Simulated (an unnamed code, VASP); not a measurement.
Two plane-wave programs on TaSe2

File INCAR:

```
SYSTEM = TaSe2
PREC     = Accurate       ! precision mode
ENCUT    = 400            ! plane-wave cutoff, eV
EDIFF    = 1E-6           ! SCF threshold, eV
ISMEAR   = 0              ! smearing method
SIGMA    = 0.04           ! smearing width, eV
LREAL    = .FALSE.        ! projectors in reciprocal space
LASPH    = .TRUE.         ! aspherical terms in the spheres
NELM     = 120            ! most SCF steps
ALGO     = Normal         ! electronic algorithm
ISIF     = 2              ! what is computed and relaxed
LWAVE    = .FALSE.        ! write WAVECAR
LCHARG   = .FALSE.        ! write CHGCAR
LDIPOL   = .TRUE.       
IDIPOL   = 3            
DIPOL    = 0.5 0.5 0.642
GGA      = PS             ! functional
IVDW     = 12             ! dispersion correction
NBANDS   = 18             ! bands
GGA_COMPAT= .FALSE.      
NELMDL   = -8
```

KPOINTS

```
Automatic mesh
0
G
  12 12 1
  0 0 0
```

POSCAR

```
TaSe2
1.0
    3.4180834515      0.0000000000      0.0000000000
   -1.7090417257      2.9601471012      0.0000000000
    0.0000000000      0.0000000000     25.1600000000
Se Ta
2 1
Direct
    0.6666666667      0.3333333333      0.5762798223
    0.6666666667      0.3333333333      0.7084647813
    0.3333333333      0.6666666667      0.6419478158
```

Input for the unnamed code:

```yaml
crystal:
  lattice:
    - [3.4180834515, 0.0, 0.0]
    - [-1.7090417257, 2.9601471012, 0.0]
    - [0.0, 0.0, 25.16]
  atoms:
    - { symbol: Se, position: [0.6666666667, 0.3333333333, 0.5762798223] }
    - { symbol: Ta, position: [0.3333333333, 0.6666666667, 0.6419478158] }
    - { symbol: Se, position: [0.6666666667, 0.3333333333, 0.7084647813] }
basis:
  ecutwfc: 420
kpoints:
  mp_grid: { grid: [12, 12, 1] }
hamiltonian:
  xc: pbesol
  dispersion: d3bj
  pseudopotentials: { kind: paw, paw: { folder: soft_1 } }
scf:
  occupations: { method: gaussian, width: 0.04 }
  n_extra_bands: 7
  max_iter: 160
output:
  forces: true
  eigenvalues: true
efield:
  axis: 3
  dipole_correction: true
```

Alike in both runs: task single point; functional PBEsol; dispersion D3(BJ); k mesh 12 × 12 × 1; occupations gaussian, width 0.04 eV; no spin polarisation.

|  | VASP | unnamed code |
| --- | --- | --- |
| version | VASP 6.6.1 | unnamed code |
| potentials or method | VASP PAW PBE potentials, release 64 (Se, Ta_pv), cutoff 400 eV | scalar-relativistic, plane waves, PAW |
| valence electrons in the cell | 23 | 45 |

VASP gave:

```
gap on the k mesh at the Fermi level (eV) : none
rms of the force components (eV/Å)        : 0.099
```

Q: What did the unnamed code give for the same quantities?

A: gap on the k mesh at the Fermi level (eV): none; rms of the force components (eV/Å): 0.093.

VASP's potentials were made for PBE, not for PBEsol, and the unnamed code warns of the same on its side. A gap of «none» marks a metal or a gap that the smearing closes. VASP's potentials hold 23 valence electrons a cell and the unnamed code's 45, so a difference there can come from the potentials and not from the codes.

Spin-orbit coupling is off throughout.

How long it took:

|  | unnamed code | VASP |
| --- | --- | --- |
| wall time | 4.1 s | not given |
| run on | 2 threads | 1 core |
| processor | Intel Xeon 6975P-C (Granite Rapids) | Intel Xeon 8259CL |
| launch command | `dft run input.yaml --threads 2 --pin off --max-ram 5120MiB --backend cpu --events-out ev --progress --plain --runs-dir out` | `mpirun -np 1 vasp_std > vasp.out` |

Each time is that of a single run on a shared host, so it is rough. A time includes anything else that the run computed. The unnamed code was a development build.
